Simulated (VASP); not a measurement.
# ZnSe (F-43m) in VASP: a series of runs

Runs on ZnSe. Level: LDA. Tasks: single point, relaxation of cell and atoms.

Program: VASP 6.6.1. These are calculated values, not measurements. Logs are shortened: lines on timing, memory, paths and dates and some standing lists are left out, and cuts for length are marked.

### Step 1. The cell of the first run

Symmetry: F-43m, No. 216, cubic system. The conventional cell has a = 5.456 Å, b = 5.456 Å, c = 5.456 Å, α = 90.00°, β = 90.00°, γ = 90.00°. Zn (site symmetry -43m) has 4 Se at 2.36 Å within 3.1 Å. Within 3.1 Å of Se (site symmetry -43m) lie 4 Zn at 2.36 Å.

### Step 2. Single point, LDA

INCAR reads:

```
SYSTEM = ZnSe
  PREC = Accurate
  ENCUT = 500
  EDIFF = 1E-6
  ISMEAR = 0
  SIGMA = 0.01
  LREAL = .FALSE.
  LASPH = .TRUE.
  NELM = 120
  ALGO = Normal
  ISIF = 2
  LWAVE = .FALSE.
  LCHARG = .FALSE.
  GGA = CA
  NBANDS = 16
  GGA_COMPAT = .FALSE.
```

KPOINTS reads:

```
regular mesh
0
G
  8 8 8
  0 0 0
```

POSCAR reads:

```
ZnSe
1.0
    0.0000000000      2.7279558776      2.7279558776
    2.7279558776      0.0000000000      2.7279558776
    2.7279558776      2.7279558776      0.0000000000
Zn Se
1 1
Direct
    0.0000000000      0.0000000000      0.0000000000
    0.7500000000      0.7500000000      0.7500000000
```

Potentials or basis: VASP PAW LDA potentials, release 64 (Zn, Se).

Started as:

```bash
$ cat potpaw_LDA.64/Zn/POTCAR potpaw_LDA.64/Se/POTCAR > POTCAR
$ mpirun -np 1 vasp_std > vasp.out
```

OUTCAR:

```text
SYSTEM = ZnSe
   PREC = Accurate
   ENCUT = 500
   EDIFF = 1E-6
   ISMEAR = 0
   LREAL = .FALSE.
   LASPH = .TRUE.
   NELM = 120
   ISIF = 2
   GGA = CA

 ion  position               nearest neighbor table
   1  0.000  0.000  0.000-   2 2.36   2 2.36   2 2.36   2 2.36
   2  0.750  0.750  0.750-   1 2.36   1 2.36   1 2.36   1 2.36

  LATTYP: Found a face centered cubic cell.
 ALAT       =     5.4559117552

  Lattice vectors:

 A1 = (   0.0000000000,   2.7279558776,   2.7279558776)
 A2 = (   2.7279558776,   0.0000000000,   2.7279558776)
 A3 = (   2.7279558776,   2.7279558776,   0.0000000000)

Analysis of symmetry for initial positions (statically):
=====================================================================
 Subroutine PRICEL returns:
 Original cell was already a primitive cell.

 Routine SETGRP: Setting up the symmetry group for a
 face centered cubic supercell.

 Subroutine GETGRP returns: Found 24 space group operations
 (whereof 24 operations were pure point group operations)
 out of a pool of 48 trial point group operations.

The static configuration has the point symmetry T_d .

Analysis of symmetry for dynamics (positions and initial velocities):
=====================================================================
 Subroutine PRICEL returns:
 Original cell was already a primitive cell.

 Routine SETGRP: Setting up the symmetry group for a
 face centered cubic supercell.

 Subroutine GETGRP returns: Found 24 space group operations
 (whereof 24 operations were pure point group operations)
 out of a pool of 48 trial point group operations.

The dynamic configuration has the point symmetry T_d .

 Subroutine INISYM returns: Found 24 space group operations
 (whereof 24 operations are pure point group operations),
 and found     1 'primitive' translations

----------------------------------------------------------------------------------------

                                     Primitive cell

  volume of cell :      40.6015

  direct lattice vectors                    reciprocal lattice vectors
     0.000000000  2.727955878  2.727955878    -0.183287422  0.183287422  0.183287422
     2.727955878  0.000000000  2.727955878     0.183287422 -0.183287422  0.183287422
     2.727955878  2.727955878  0.000000000     0.183287422  0.183287422 -0.183287422

  length of vectors
     3.857912200  3.857912200  3.857912200     0.317463127  0.317463127  0.317463127

  position of ions in fractional coordinates (direct lattice)
     0.000000000  0.000000000  0.000000000
     0.750000000  0.750000000  0.750000000

  ion indices of the primitive-cell ions
   primitive index   ion index
                 1           1
                 2           2

----------------------------------------------------------------------------------------

 KPOINTS: regular mesh

Automatic generation of k-mesh.
 Grid dimensions read from file:
 generate k-points for:    8    8    8

 Generating k-lattice:

  Cartesian coordinates                     Fractional coordinates (reciprocal lattice)
    -0.022910928  0.022910928  0.022910928     0.125000000  0.000000000  0.000000000
     0.022910928 -0.022910928  0.022910928     0.000000000  0.125000000  0.000000000
     0.022910928  0.022910928 -0.022910928     0.000000000  0.000000000  0.125000000

  Length of vectors
     0.039682891  0.039682891  0.039682891

  Shift w.r.t. Gamma in fractional coordinates (k-lattice)
     0.000000000  0.000000000  0.000000000

 Subroutine IBZKPT returns following result:
 ===========================================

 Found     29 irreducible k-points:

 Following reciprocal coordinates:
            Coordinates               Weight
  0.000000  0.000000  0.000000      1.000000
  0.125000  0.000000  0.000000      8.000000
  0.250000  0.000000  0.000000      8.000000
  0.375000  0.000000  0.000000      8.000000
  0.500000  0.000000  0.000000      4.000000
  0.125000  0.125000  0.000000      6.000000
[... 16 lines left out ...]
  0.500000  0.250000  0.125000     48.000000
 -0.375000  0.250000  0.125000     24.000000
 [... further k-points ...]
   k-points           NKPTS =     29   k-points in BZ     NKDIM =     29   number of bands    NBANDS=     16
   number of dos      NEDOS =    301   number of ions     NIONS =      2
   total plane-waves  NPLWV =  21952
   dimension x,y,z NGX =    28 NGY =   28 NGZ =   28
   dimension x,y,z NGXF=    56 NGYF=   56 NGZF=   56
   ions per type =               1   1
   NGX,Y,Z   is equivalent  to a cutoff of  12.07, 12.07, 12.07 a.u.
   NGXF,Y,Z  is equivalent  to a cutoff of  24.13, 24.13, 24.13 a.u.
 SYSTEM =  ZnSe
   PREC   = accura    normal or accurate (medium, high low for compatibility)
   ISTART =      0    job   : 0-new  1-cont  2-samecut
   ICHARG =      2    charge: 1-file 2-atom 10-const
   ISPIN  =      1    spin polarized calculation?
   LNONCOLLINEAR =      F non collinear calculations
   LSORBIT =      F    spin-orbit coupling
   LASPH  =      T    aspherical Exc in radial PAW
   ENCUT  =  500.0 eV  36.75 Ry    6.06 a.u.   7.03  7.03  7.03*2*pi/ulx,y,z
   NELM   =    120;   NELMIN=  2; NELMDL= -5     # of ELM steps
   EDIFF  = 0.1E-05   stopping-criterion for ELM
   LREAL  =      F    real-space projection
   EDIFFG = 0.1E-04   stopping-criterion for IOM
   NSW    =      0    number of steps for IOM
   IBRION =     -1    ionic relax: 0-MD 1-quasi-New 2-CG
   NFREE  =      0    steps in history (QN), initial steepest desc. (CG)
   ISIF   =      2    stress and relaxation
   ISYM   =      2    0-nonsym 1-usesym 2-fastsym
   POTIM  = 0.5000    time-step for ionic-motion
   TEBEG  =    0.0;   TEEND  =   0.0 temperature during run
   PSTRESS=    0.0 pullay stress
   NELECT =      18.0000    total number of electrons
   NUPDOWN=      -1.0000    fix difference up-down
   EMIN   =  10.00;   EMAX   =-10.00  energy-range for DOS
   EFERMI =   0.00;   METHOD = LEGACY
   ISMEAR =     0;   SIGMA  =   0.01  broadening in eV -4-tet -1-fermi 0-gaus
   EFERMI_NEDOS =   21; number of points for ismear=-14 and -15
   IALGO  =     38    algorithm
   IMIX   =      4    mixing-type and parameters
     AMIX     =   0.40;   BMIX     =  1.00
     AMIX_MAG =   1.60;   BMIX_MAG =  1.00
  volume/ion in A,a.u.               =      20.30       137.00
  Fermi-wavevector in a.u.,A,eV,Ry     =   1.248298  2.358941 21.201255  1.558248
  Thomas-Fermi vector in A             =   2.382391
   LORBIT       =      0    0 simple, 1 ext, 2 COOP (PROOUT), +10 PAW based schemes
   GGA     = CA    functional components
   LHFCALC =     F    Hartree Fock is set to
   AEXX    =    0.0000 exact exchange contribution
   IVDW    =     0    specifies the selected vdW correction
   LEPSILON=     F    determine dielectric tensor
   LRPA    =     F    only Hartree local field effects (RPA)
 non-spin polarized calculation
 Gauss-broadening in eV      SIGMA  =   0.01
  energy-cutoff  :      500.00
  volume of cell :       40.60
 maximum number of plane-waves:      1056
   NGX = 13   NGY = 13   NGZ = 13

 number of electron      17.9999988 magnetization

 Free energy of the ion-electron system (eV)
  ---------------------------------------------------
  ext. energy  EPLUGINS =         0.00000000
  ---------------------------------------------------
  free energy    TOTEN  =        -7.32739862 eV

  energy without entropy =       -7.32739862  energy(sigma->0) =       -7.32739862

 E-fermi :   2.6314     XC(G=0): -10.2151

 val. band max:        2.5825311243   @ k =   0.0000   0.0000   0.0000
 cond. band min:       4.1355237992   @ k =   0.0000   0.0000   0.0000
 fundamental gap:      1.5529926750
 Fermi energy:         2.6313698562

 k-point     1 :       0.0000    0.0000    0.0000
  band No.  band energies     occupation
      1     -11.5091      2.00000
      2      -4.5790      2.00000
      3      -4.5790      2.00000
      4      -4.5790      2.00000
      5      -4.1096      2.00000
      6      -4.1096      2.00000
[... 8 lines left out ...]
     15      14.3015      0.00000
     16      14.3015      0.00000

 k-point     2 :       0.1250    0.0000    0.0000
  band No.  band energies     occupation
      1     -11.3843      2.00000
      2      -4.5797      2.00000
      3      -4.5590      2.00000
      4      -4.5590      2.00000
      5      -4.1118      2.00000
      6      -4.1118      2.00000
[... 8 lines left out ...]
     15      13.3546      0.00000
     16      13.5645      0.00000

 k-point     3 :       0.2500    0.0000    0.0000
  band No.  band energies     occupation
      1     -11.0558      2.00000
      2      -4.5385      2.00000
      3      -4.5153      2.00000
      4      -4.5153      2.00000
      5      -4.1103      2.00000
      6      -4.1103      2.00000
[... 8 lines left out ...]
     15      13.1040      0.00000
     16      13.2613      0.00000

 k-point     4 :       0.3750    0.0000    0.0000
  band No.  band energies     occupation
      1     -10.6780      2.00000
      2      -4.4810      2.00000
      3      -4.4810      2.00000
      4      -4.3294      2.00000
      5      -4.0960      2.00000
      6      -4.0960      2.00000
[... 8 lines left out ...]
     15      14.3754      0.00000
     16      14.3754      0.00000
[... 324 lines left out ...]
 k-point    22 :       0.3750    0.2500    0.1250
  band No.  band energies     occupation
      1     -10.7962      2.00000
      2      -4.5642      2.00000
      3      -4.4545      2.00000
      4      -4.4283      2.00000
      5      -4.1322      2.00000
      6      -4.0772      2.00000
[... 8 lines left out ...]
     15      15.1808      0.00000
     16      16.4791      0.00000

 k-point    23 :       0.5000    0.2500    0.1250
  band No.  band energies     occupation
      1     -10.4780      2.00000
      2      -4.4778      2.00000
      3      -4.4262      2.00000
      4      -4.2920      2.00000
      5      -4.0969      2.00000
      6      -4.0384      2.00000
[... 8 lines left out ...]
     15      15.5556      0.00000
     16      16.6267      0.00000

 k-point    24 :      -0.3750    0.2500    0.1250
  band No.  band energies     occupation
      1     -10.3340      2.00000
      2      -4.4623      2.00000
      3      -4.4053      2.00000
      4      -4.1650      2.00000
      5      -4.1027      2.00000
      6      -3.8386      2.00000
[... 8 lines left out ...]
     15      15.5897      0.00000
     16      16.5710      0.00000

 [... further k-points ...]
[... 5 lines left out ...]
  --------------------------------------------------------------------------------------
  -------------------------------------------------------------------------------------
  Total        1.3831498      1.3831498      1.3831498      0.0000000      0.0000000     -0.0000000
  in kB       54.5805350     54.5805350     54.5805350      0.0000000      0.0000000     -0.0000000
  external PRESSURE =      54.5805350 kB  Pullay stress =       0.0000000 kB

 VOLUME and BASIS-vectors are now :
 -----------------------------------------------------------------------------
  energy-cutoff  :      500.00
  volume of cell :       40.60
      direct lattice vectors                 reciprocal lattice vectors
     0.000000000  2.727955878  2.727955878    -0.183287422  0.183287422  0.183287422
     2.727955878  0.000000000  2.727955878     0.183287422 -0.183287422  0.183287422
     2.727955878  2.727955878  0.000000000     0.183287422  0.183287422 -0.183287422

 POSITION                                       TOTAL-FORCE (eV/Angst)
 -----------------------------------------------------------------------------------
      0.00000      0.00000      0.00000         0.000000     -0.000000      0.000000
      4.09193      4.09193      4.09193        -0.000000      0.000000     -0.000000
 -----------------------------------------------------------------------------------
    total drift:                                0.000000      0.000000     -0.000000

  FREE ENERGIE OF THE ION-ELECTRON SYSTEM (eV)
  ---------------------------------------------------
  free  energy   TOTEN  =        -7.3273986248 eV

  energy  without entropy=       -7.3273986248  energy(sigma->0) =       -7.32739862
```

It took 24 s on 1 thread of AMD EPYC (Zen 3), shared host; peak memory 0.12 GiB.

What came out:

```yaml
Free_energy: -7.3274 eV
Pressure: 5.5 GPa
Band_gap_on_the_k_mesh: 1.55 eV
```

Levels at points of the mesh, in eV from the valence-band top:
```csv
k point,band 7,band 8,band 9,band 10,band 11,band 12
"(0.00, 0.00, 0.00)",0.00,0.00,0.00,1.55,5.65,5.65
"(0.50, 0.00, 0.00)",-6.07,-1.06,-1.06,2.57,6.25,6.25
"(0.50, 0.50, 0.00)",-5.35,-2.65,-2.65,2.53,3.28,11.42
```

Caveat: the cell stands under pressure.

### Step 3. Single point, LDA

This run uses another cell than the first one, of 17.72 Å³/atom.

INCAR reads:

```
SYSTEM = ZnSe
ALGO     = Normal         ! electronic algorithm
EDIFF    = 1E-6           ! SCF threshold, eV
ENCUT    = 500            ! plane-wave cutoff, eV
GGA      = CA             ! functional
GGA_COMPAT= .False.      
ISIF     = 2              ! what is computed and relaxed
ISMEAR   = 0              ! smearing method
LASPH    = .True.         ! aspherical terms in the spheres
LCHARG   = .False.        ! write CHGCAR
LREAL    = .False.        ! projectors in reciprocal space
LWAVE    = .False.        ! write WAVECAR
NBANDS   = 16             ! bands
NELM     = 120            ! most SCF steps
PREC     = Accurate       ! precision mode
SIGMA    = 0.01           ! smearing width, eV
```

KPOINTS reads:

```
k-points
0
Gamma
  10 10 10
  0 0 0
```

POSCAR reads:

```
ZnSe
1.0
    0.0000000000      2.6071828360      2.6071828360
    2.6071828360      0.0000000000      2.6071828360
    2.6071828360      2.6071828360      0.0000000000
Zn Se
1 1
Direct
    0.0000000000      0.0000000000      0.0000000000
    0.7500000000      0.7500000000      0.7500000000
```

Potentials or basis: VASP PAW LDA potentials, release 64 (Zn, Se).

Started as:

```bash
$ cat potpaw_LDA.64/Zn/POTCAR potpaw_LDA.64/Se/POTCAR > POTCAR
$ mpirun -np 1 vasp_std > vasp.out
```

OUTCAR:

```text
SYSTEM = ZnSe
   EDIFF = 1E-6
   ENCUT = 500
   GGA = CA
   ISIF = 2
   ISMEAR = 0
   LASPH = .True.
   LREAL = .False.
   NELM = 120
   PREC = Accurate

 ion  position               nearest neighbor table
   1  0.000  0.000  0.000-   2 2.26   2 2.26   2 2.26   2 2.26
   2  0.750  0.750  0.750-   1 2.26   1 2.26   1 2.26   1 2.26

  LATTYP: Found a face centered cubic cell.
 ALAT       =     5.2143656720

  Lattice vectors:

 A1 = (   0.0000000000,   2.6071828360,   2.6071828360)
 A2 = (   2.6071828360,   0.0000000000,   2.6071828360)
 A3 = (   2.6071828360,   2.6071828360,   0.0000000000)

Analysis of symmetry for initial positions (statically):
=====================================================================
 Subroutine PRICEL returns:
 Original cell was already a primitive cell.

 Routine SETGRP: Setting up the symmetry group for a
 face centered cubic supercell.

 Subroutine GETGRP returns: Found 24 space group operations
 (whereof 24 operations were pure point group operations)
 out of a pool of 48 trial point group operations.

[... 156 lines left out ...]
  ext. energy  EPLUGINS =         0.00000000
  ---------------------------------------------------
  free energy    TOTEN  =        -6.90432082 eV

  energy without entropy =       -6.90432082  energy(sigma->0) =       -6.90432082

 E-fermi :   4.1141     XC(G=0): -10.8560

 val. band max:        4.0672678012   @ k =   0.0000   0.0000   0.0000
 cond. band min:       6.2169127559   @ k =   0.5000   0.5000   0.0000
 fundamental gap:      2.1496449547
 Fermi energy:         4.1141264089

 k-point     1 :       0.0000    0.0000    0.0000
  band No.  band energies     occupation
      1     -11.1776      2.00000
      2      -3.8664      2.00000
      3      -3.8664      2.00000
      4      -3.8664      2.00000
      5      -3.2445      2.00000
      6      -3.2445      2.00000
[... 433 lines left out ...]
      3      -3.5609      2.00000
      4      -3.5558      2.00000
      5      -3.2289      2.00000
      6      -3.1787      2.00000
[... 8 lines left out ...]
     15      18.2321      0.00000
     16      20.3225      0.00000

 [... further k-points ...]
[... 5 lines left out ...]
  --------------------------------------------------------------------------------------
  -------------------------------------------------------------------------------------
  Total        5.0394674      5.0394674      5.0394674      0.0000000      0.0000000      0.0000000
  in kB      227.7984475    227.7984475    227.7984475      0.0000000      0.0000000      0.0000000
  external PRESSURE =     227.7984475 kB  Pullay stress =       0.0000000 kB

 VOLUME and BASIS-vectors are now :
 -----------------------------------------------------------------------------
  energy-cutoff  :      500.00
  volume of cell :       35.44
      direct lattice vectors                 reciprocal lattice vectors
     0.000000000  2.607182836  2.607182836    -0.191777881  0.191777881  0.191777881
     2.607182836  0.000000000  2.607182836     0.191777881 -0.191777881  0.191777881
     2.607182836  2.607182836  0.000000000     0.191777881  0.191777881 -0.191777881

 POSITION                                       TOTAL-FORCE (eV/Angst)
 -----------------------------------------------------------------------------------
      0.00000      0.00000      0.00000        -0.000000     -0.000000     -0.000000
      3.91077      3.91077      3.91077         0.000000      0.000000      0.000000
 -----------------------------------------------------------------------------------
    total drift:                               -0.000001     -0.000001     -0.000001

  FREE ENERGIE OF THE ION-ELECTRON SYSTEM (eV)
  ---------------------------------------------------
  free  energy   TOTEN  =        -6.9043208198 eV

  energy  without entropy=       -6.9043208198  energy(sigma->0) =       -6.90432082
```

Run time: 17 s. Hardware: 1 thread of Intel Xeon 8481C, shared host; peak memory 0.15 GiB.

Results:

```
Free energy            : -6.9043 eV
Pressure               : 22.8 GPa
Band gap on the k mesh : 2.15 eV (least direct gap 2.18 eV)
```

Levels at points of the mesh, in eV from the valence-band top:
| k point | band 6 | band 7 | band 8 | band 9 | band 10 | band 11 | band 12 | band 13 |
| --- | --- | --- | --- | --- | --- | --- | --- | --- |
| (0.00, 0.00, 0.00) | -7.31 | 0.00 | 0.00 | 0.00 | 2.18 | 5.52 | 5.52 | 5.52 |
| (0.50, 0.00, 0.00) | -7.22 | -6.99 | -1.31 | -1.31 | 2.80 | 6.14 | 6.14 | 8.75 |
| (0.50, 0.50, 0.00) | -7.03 | -6.02 | -3.27 | -3.27 | 2.15 | 3.10 | 12.66 | 12.90 |

Caveat: the cell stands under pressure. A k mesh can miss the band edges.

[end of part 1 of 2]
